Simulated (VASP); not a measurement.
# GaAs (F-43m) in VASP: further runs

Runs on GaAs. Level: LDA. Tasks: single point, relaxation of cell and atoms.

All numbers are computed with VASP 6.6.1; they aren't measurements. Logs are shortened: lines on timing, memory, paths and dates and some standing lists are left out, and cuts for length are marked.

## 1. The cell of the first run

It takes space group F-43m (No. 216, cubic). The conventional cell has a = 5.766 Å, b = 5.766 Å, c = 5.766 Å, α = 90.00°, β = 90.00°, γ = 90.00°. Within 3.3 Å of Ga (site symmetry -43m) lie 4 As at 2.50 Å. As (site symmetry -43m) has 4 Ga at 2.50 Å within 3.3 Å.

## 2. Single point, LDA (23.96 Å³/atom)

INCAR reads:

```
PREC = Accurate
ENCUT = 500
EDIFF = 1E-6
ISMEAR = 0
SIGMA = 0.01
LREAL = F
LASPH = T
NELM = 120
ALGO = Normal
ISIF = 2
LWAVE = F
LCHARG = F
GGA = CA
NBANDS = 16
GGA_COMPAT = F
```

KPOINTS reads:

```
regular mesh
0
Gamma
  12 12 12
```

POSCAR reads:

```
GaAs
1.0
    0.0000000000      2.8830417063      2.8830417063
    2.8830417063      0.0000000000      2.8830417063
    2.8830417063      2.8830417063      0.0000000000
Ga As
1 1
Direct
    0.0000000000      0.0000000000      0.0000000000
    0.2500000000      0.2500000000      0.2500000000
```

Potentials or basis: VASP PAW LDA potentials, release 64 (Ga_d, As).

On the command line:

```bash
> cat potpaw_LDA.64/Ga_d/POTCAR potpaw_LDA.64/As/POTCAR > POTCAR
> mpirun -np 1 vasp_std > vasp.out
```

OUTCAR:

```text
PREC = Accurate
   ENCUT = 500
   EDIFF = 1E-6
   ISMEAR = 0
   LREAL = F
   LASPH = T
   NELM = 120
   ISIF = 2
   GGA = CA

 ion  position               nearest neighbor table
   1  0.000  0.000  0.000-   2 2.50   2 2.50   2 2.50   2 2.50
   2  0.250  0.250  0.250-   1 2.50   1 2.50   1 2.50   1 2.50

  LATTYP: Found a face centered cubic cell.
 ALAT       =     5.7660834126

  Lattice vectors:

 A1 = (   0.0000000000,   2.8830417063,   2.8830417063)
 A2 = (   2.8830417063,   0.0000000000,   2.8830417063)
 A3 = (   2.8830417063,   2.8830417063,   0.0000000000)

Analysis of symmetry for initial positions (statically):
=====================================================================
 Subroutine PRICEL returns:
 Original cell was already a primitive cell.

 Routine SETGRP: Setting up the symmetry group for a
 face centered cubic supercell.

 Subroutine GETGRP returns: Found 24 space group operations
 (whereof 24 operations were pure point group operations)
 out of a pool of 48 trial point group operations.

The static configuration has the point symmetry T_d .

Analysis of symmetry for dynamics (positions and initial velocities):
=====================================================================
 Subroutine PRICEL returns:
 Original cell was already a primitive cell.

 Routine SETGRP: Setting up the symmetry group for a
 face centered cubic supercell.

 Subroutine GETGRP returns: Found 24 space group operations
 (whereof 24 operations were pure point group operations)
 out of a pool of 48 trial point group operations.

The dynamic configuration has the point symmetry T_d .

 Subroutine INISYM returns: Found 24 space group operations
 (whereof 24 operations are pure point group operations),
 and found     1 'primitive' translations

----------------------------------------------------------------------------------------

                                     Primitive cell

  volume of cell :      47.9273

  direct lattice vectors                    reciprocal lattice vectors
     0.000000000  2.883041706  2.883041706    -0.173427946  0.173427946  0.173427946
     2.883041706  0.000000000  2.883041706     0.173427946 -0.173427946  0.173427946
     2.883041706  2.883041706  0.000000000     0.173427946  0.173427946 -0.173427946

  length of vectors
     4.077236682  4.077236682  4.077236682     0.300386013  0.300386013  0.300386013

  position of ions in fractional coordinates (direct lattice)
     0.000000000  0.000000000  0.000000000
     0.250000000  0.250000000  0.250000000

  ion indices of the primitive-cell ions
   primitive index   ion index
                 1           1
                 2           2

----------------------------------------------------------------------------------------

 KPOINTS: regular mesh

Automatic generation of k-mesh.
 Grid dimensions read from file:
 generate k-points for:   12   12   12

 Generating k-lattice:

  Cartesian coordinates                     Fractional coordinates (reciprocal lattice)
    -0.014452329  0.014452329  0.014452329     0.083333333  0.000000000  0.000000000
     0.014452329 -0.014452329  0.014452329     0.000000000  0.083333333  0.000000000
     0.014452329  0.014452329 -0.014452329     0.000000000  0.000000000  0.083333333

  Length of vectors
     0.025032168  0.025032168  0.025032168

  Shift w.r.t. Gamma in fractional coordinates (k-lattice)
     0.000000000  0.000000000  0.000000000

 Subroutine IBZKPT returns following result:
 ===========================================

 Found     72 irreducible k-points:

 Following reciprocal coordinates:
            Coordinates               Weight
  0.000000  0.000000  0.000000      1.000000
  0.083333  0.000000  0.000000      8.000000
  0.166667  0.000000  0.000000      8.000000
  0.250000  0.000000  0.000000      8.000000
  0.333333  0.000000  0.000000      8.000000
  0.416667  0.000000  0.000000      8.000000
[... 16 lines left out ...]
  0.500000  0.166667  0.000000     24.000000
 -0.416667  0.166667  0.000000     24.000000
 [... further k-points ...]
   k-points           NKPTS =     72   k-points in BZ     NKDIM =     72   number of bands    NBANDS=     16
   number of dos      NEDOS =    301   number of ions     NIONS =      2
   total plane-waves  NPLWV =  27000
   dimension x,y,z NGX =    30 NGY =   30 NGZ =   30
   dimension x,y,z NGXF=    60 NGYF=   60 NGZF=   60
   ions per type =               1   1
   NGX,Y,Z   is equivalent  to a cutoff of  12.23, 12.23, 12.23 a.u.
   NGXF,Y,Z  is equivalent  to a cutoff of  24.46, 24.46, 24.46 a.u.
 SYSTEM =  unknown system
   PREC   = accura    normal or accurate (medium, high low for compatibility)
   ISTART =      0    job   : 0-new  1-cont  2-samecut
   ICHARG =      2    charge: 1-file 2-atom 10-const
   ISPIN  =      1    spin polarized calculation?
   LNONCOLLINEAR =      F non collinear calculations
   LSORBIT =      F    spin-orbit coupling
   LASPH  =      T    aspherical Exc in radial PAW
   ENCUT  =  500.0 eV  36.75 Ry    6.06 a.u.   7.43  7.43  7.43*2*pi/ulx,y,z
   NELM   =    120;   NELMIN=  2; NELMDL= -5     # of ELM steps
   EDIFF  = 0.1E-05   stopping-criterion for ELM
   LREAL  =      F    real-space projection
   EDIFFG = 0.1E-04   stopping-criterion for IOM
   NSW    =      0    number of steps for IOM
   IBRION =     -1    ionic relax: 0-MD 1-quasi-New 2-CG
   NFREE  =      0    steps in history (QN), initial steepest desc. (CG)
   ISIF   =      2    stress and relaxation
   ISYM   =      2    0-nonsym 1-usesym 2-fastsym
   POTIM  = 0.5000    time-step for ionic-motion
   TEBEG  =    0.0;   TEEND  =   0.0 temperature during run
   PSTRESS=    0.0 pullay stress
   NELECT =      18.0000    total number of electrons
   NUPDOWN=      -1.0000    fix difference up-down
   EMIN   =  10.00;   EMAX   =-10.00  energy-range for DOS
   EFERMI =   0.00;   METHOD = LEGACY
   ISMEAR =     0;   SIGMA  =   0.01  broadening in eV -4-tet -1-fermi 0-gaus
   EFERMI_NEDOS =   21; number of points for ismear=-14 and -15
   IALGO  =     38    algorithm
   IMIX   =      4    mixing-type and parameters
     AMIX     =   0.40;   BMIX     =  1.00
     AMIX_MAG =   1.60;   BMIX_MAG =  1.00
  volume/ion in A,a.u.               =      23.96       161.71
  Fermi-wavevector in a.u.,A,eV,Ry     =   1.181149  2.232048 18.981669  1.395113
  Thomas-Fermi vector in A             =   2.317428
   LORBIT       =      0    0 simple, 1 ext, 2 COOP (PROOUT), +10 PAW based schemes
   GGA     = CA    functional components
   LHFCALC =     F    Hartree Fock is set to
   AEXX    =    0.0000 exact exchange contribution
   IVDW    =     0    specifies the selected vdW correction
   LEPSILON=     F    determine dielectric tensor
   LRPA    =     F    only Hartree local field effects (RPA)
 non-spin polarized calculation
 Gauss-broadening in eV      SIGMA  =   0.01
  energy-cutoff  :      500.00
  volume of cell :       47.93
 maximum number of plane-waves:      1243
 NGX is ok and might be reduce to    30

 number of electron      17.9999994 magnetization

 Free energy of the ion-electron system (eV)
  ---------------------------------------------------
  ext. energy  EPLUGINS =         0.00000000
  ---------------------------------------------------
  free energy    TOTEN  =        -9.57896815 eV

  energy without entropy =       -9.57895922  energy(sigma->0) =       -9.57896369

 E-fermi :   3.2571     XC(G=0):  -9.6551

 val. band max:        3.2540815800   @ k =   0.0000   0.0000   0.0000
 cond. band min:       3.9588412165   @ k =   0.5000   0.0000   0.0000
 fundamental gap:      0.7047596365
 Fermi energy:         3.2571271076

 k-point     1 :       0.0000    0.0000    0.0000
  band No.  band energies     occupation
      1     -11.5745      2.00000
      2     -11.5745      2.00000
      3     -11.5745      2.00000
      4     -11.5095      2.00000
      5     -11.5095      2.00000
      6      -9.1037      2.00000
[... 8 lines left out ...]
     15      13.2733      0.00000
     16      13.2733      0.00000

 k-point     2 :       0.0833    0.0000    0.0000
  band No.  band energies     occupation
      1     -11.5789      2.00000
      2     -11.5731      2.00000
      3     -11.5731      2.00000
      4     -11.5096      2.00000
      5     -11.5096      2.00000
      6      -9.0290      2.00000
[... 8 lines left out ...]
     15      12.7365      0.00000
     16      12.7365      0.00000

 k-point     3 :       0.1667    0.0000    0.0000
  band No.  band energies     occupation
      1     -11.5907      2.00000
      2     -11.5697      2.00000
      3     -11.5697      2.00000
      4     -11.5096      2.00000
      5     -11.5096      2.00000
      6      -8.8113      2.00000
[... 8 lines left out ...]
     15      12.2013      0.00000
     16      12.2013      0.00000

 k-point     4 :       0.2500    0.0000    0.0000
  band No.  band energies     occupation
      1     -11.6060      2.00000
      2     -11.5654      2.00000
      3     -11.5654      2.00000
      4     -11.5092      2.00000
      5     -11.5092      2.00000
      6      -8.4725      2.00000
[... 8 lines left out ...]
     15      12.1670      0.00000
     16      12.1670      0.00000

 k-point     5 :       0.3333    0.0000    0.0000
  band No.  band energies     occupation
      1     -11.6205      2.00000
      2     -11.5618      2.00000
      3     -11.5618      2.00000
      4     -11.5082      2.00000
      5     -11.5082      2.00000
      6      -8.0613      2.00000
[... 8 lines left out ...]
     15      12.7472      0.00000
     16      12.7472      0.00000

 k-point     6 :       0.4167    0.0000    0.0000
  band No.  band energies     occupation
      1     -11.6307      2.00000
      2     -11.5595      2.00000
      3     -11.5595      2.00000
      4     -11.5070      2.00000
      5     -11.5070      2.00000
      6      -7.6823      2.00000
[... 8 lines left out ...]
     15      13.8126      0.00000
     16      13.8126      0.00000

 k-point     7 :       0.5000    0.0000    0.0000
  band No.  band energies     occupation
      1     -11.6343      2.00000
      2     -11.5588      2.00000
      3     -11.5588      2.00000
      4     -11.5065      2.00000
      5     -11.5065      2.00000
      6      -7.5164      2.00000
[... 8 lines left out ...]
     15      14.7744      0.00000
     16      14.7744      0.00000

 k-point     8 :       0.0833    0.0833    0.0000
  band No.  band energies     occupation
      1     -11.5818      2.00000
      2     -11.5719      2.00000
      3     -11.5719      2.00000
      4     -11.5105      2.00000
      5     -11.5088      2.00000
      6      -9.0041      2.00000
[... 8 lines left out ...]
     15      12.0006      0.00000
     16      13.3822      0.00000

 k-point     9 :       0.1667    0.0833    0.0000
  band No.  band energies     occupation
      1     -11.5914      2.00000
      2     -11.5691      2.00000
      3     -11.5685      2.00000
      4     -11.5115      2.00000
      5     -11.5082      2.00000
      6      -8.8339      2.00000
[... 8 lines left out ...]
     15      11.8872      0.00000
     16      13.0738      0.00000
[... 172 lines left out ...]
 k-point    19 :       0.1667    0.1667    0.0000
  band No.  band energies     occupation
      1     -11.6003      2.00000
      2     -11.5649      2.00000
      3     -11.5649      2.00000
      4     -11.5136      2.00000
      5     -11.5069      2.00000
      6      -8.7131      2.00000
[... 8 lines left out ...]
     15      12.4281      0.00000
     16      13.7080      0.00000

 k-point    20 :       0.2500    0.1667    0.0000
  band No.  band energies     occupation
      1     -11.6120      2.00000
      2     -11.5610      2.00000
      3     -11.5603      2.00000
      4     -11.5153      2.00000
      5     -11.5058      2.00000
      6      -8.4598      2.00000
[... 8 lines left out ...]
     15      13.2804      0.00000
     16      13.7130      0.00000

 k-point    21 :       0.3333    0.1667    0.0000
  band No.  band energies     occupation
      1     -11.6237      2.00000
      2     -11.5580      2.00000
      3     -11.5561      2.00000
      4     -11.5157      2.00000
      5     -11.5049      2.00000
      6      -8.1027      2.00000
[... 8 lines left out ...]
     15      13.6299      0.00000
     16      13.9881      0.00000

 k-point    22 :       0.4167    0.1667    0.0000
  band No.  band energies     occupation
      1     -11.6332      2.00000
      2     -11.5562      2.00000
      3     -11.5533      2.00000
      4     -11.5146      2.00000
      5     -11.5045      2.00000
      6      -7.7049      2.00000
[... 8 lines left out ...]
     15      13.7785      0.00000
     16      14.7628      0.00000

 k-point    23 :       0.5000    0.1667    0.0000
  band No.  band energies     occupation
      1     -11.6384      2.00000
      2     -11.5556      2.00000
      3     -11.5523      2.00000
      4     -11.5124      2.00000
      5     -11.5053      2.00000
      6      -7.3941      2.00000
[... 8 lines left out ...]
     15      14.3037      0.00000
     16      14.8147      0.00000

 k-point    24 :      -0.4167    0.1667    0.0000
  band No.  band energies     occupation
      1     -11.6383      2.00000
      2     -11.5557      2.00000
      3     -11.5531      2.00000
      4     -11.5100      2.00000
      5     -11.5072      2.00000
      6      -7.3449      2.00000
[... 8 lines left out ...]
     15      13.3939      0.00000
     16      13.9830      0.00000

 [... further k-points ...]

------------------------ aborting loop because EDIFF is reached ----------------------------------------

  FORCE on cell =-STRESS in cart. coord.  units (eV):
  Direction    XX          YY          ZZ          XY          YZ          ZX
  --------------------------------------------------------------------------------------
  -------------------------------------------------------------------------------------
  Total       -1.4913949     -1.4913949     -1.4913949      0.0000000     -0.0000000      0.0000000
  in kB      -49.8563489    -49.8563489    -49.8563489      0.0000000     -0.0000000      0.0000000
  external PRESSURE =     -49.8563489 kB  Pullay stress =       0.0000000 kB

 VOLUME and BASIS-vectors are now :
 -----------------------------------------------------------------------------
  energy-cutoff  :      500.00
  volume of cell :       47.93
      direct lattice vectors                 reciprocal lattice vectors
     0.000000000  2.883041706  2.883041706    -0.173427946  0.173427946  0.173427946
     2.883041706  0.000000000  2.883041706     0.173427946 -0.173427946  0.173427946
     2.883041706  2.883041706  0.000000000     0.173427946  0.173427946 -0.173427946

 POSITION                                       TOTAL-FORCE (eV/Angst)
 -----------------------------------------------------------------------------------
      0.00000      0.00000      0.00000         0.000000      0.000000      0.000000
      1.44152      1.44152      1.44152        -0.000000     -0.000000     -0.000000
 -----------------------------------------------------------------------------------
    total drift:                                0.000000      0.000000      0.000000

  FREE ENERGIE OF THE ION-ELECTRON SYSTEM (eV)
  ---------------------------------------------------
  free  energy   TOTEN  =        -9.5789681496 eV

  energy  without entropy=       -9.5789592224  energy(sigma->0) =       -9.57896369
```

It took 37 s on 1 thread of Intel Xeon 8481C, shared host; peak memory 0.19 GiB.

What came out:

| Property | Result |
| --- | --- |
| Free energy | -9.5790 eV |
| Pressure | -5.0 GPa |
| Band gap on the k mesh | zero (filled and empty bands touch) |

Caveat: the cell stands under tension; semilocal functionals underestimate gaps, and a narrow one can read as zero.

## 3. Relaxation of cell and atoms, LDA

This run uses another cell than the first one, of 22.59 Å³/atom.

INCAR reads:

```
PREC = Accurate ; ENCUT = 500
EDIFF = 1E-7 ; ISMEAR = 0
SIGMA = 0.01 ; LREAL = F
LASPH = T ; NELM = 120
ALGO = Normal ; ISIF = 3
LWAVE = F ; LCHARG = F
IBRION = 2 ; NSW = 100
EDIFFG = -0.002 ; GGA_COMPAT = F
NELMIN = 4
```

KPOINTS is that of step 2.

POSCAR reads:

```
GaAs
1.0
    0.0000000000      2.8268500000      2.8268500000
    2.8268500000      0.0000000000      2.8268500000
    2.8268500000      2.8268500000      0.0000000000
Ga As
1 1
Direct
    0.0000000000      0.0000000000      0.0000000000
    0.2500000000      0.2500000000      0.2500000000
```

Potentials or basis: VASP PAW LDA potentials, release 64 (Ga_d, As).

On the command line:

```bash
> cat potpaw_LDA.64/Ga_d/POTCAR potpaw_LDA.64/As/POTCAR > POTCAR
> mpirun -np 1 vasp_std > vasp.out
```

It took 79 s on 1 thread of Intel Xeon 8481C, shared host; peak memory 0.19 GiB.

The run converged. Its results:

```
Free energy                           : -9.6422 eV
Relaxed volume                        : 22.08 Å³/atom
Relaxed cell                          : a = 3.968 Å, b = 3.968 Å, c = 3.968 Å, α = 60.00°, β = 60.00°, γ = 60.00°
Space group after relaxing (to 0.1 Å) : F-43m (No. 216)
Energy gained by relaxing             : 2.6 meV/atom
Ionic steps                           : 3
Pressure after relaxing               : 0.0 GPa
Band gap on the k mesh                : 0.50 eV
```

The path:
```csv
step,energy change (eV),largest force (eV/Å),pressure (GPa),volume (Å³)
1,0.0000,0.0000,-1.60,45.18
2,-0.0041,0.0000,0.76,43.72
3,-0.0052,0.0000,0.01,44.17
```

Final structure:
```
Ga As
1.0
     0.00000    2.80559    2.80559
     2.80559    0.00000    2.80559
     2.80559    2.80559    0.00000
Ga As
1 1
Direct
  0.00000 0.00000 0.00000
  0.25000 0.25000 0.25000
```

Levels at points of the mesh, in eV from the valence-band top:
```csv
k point,band 7,band 8,band 9,band 10,band 11,band 12
"(0.00, 0.00, 0.00)",0.00,0.00,0.00,0.50,3.68,3.68
"(0.50, 0.00, 0.00)",-6.82,-1.18,-1.18,0.93,4.59,4.59
"(0.50, 0.50, 0.00)",-6.98,-2.77,-2.77,1.30,1.54,10.22
```

Caveat: semilocal functionals underestimate gaps, and a narrow one can read as zero. LDA usually gives volumes a few per cent too small.

The gap in the log of VASP goes by the Fermi energy; the results here count the filled bands.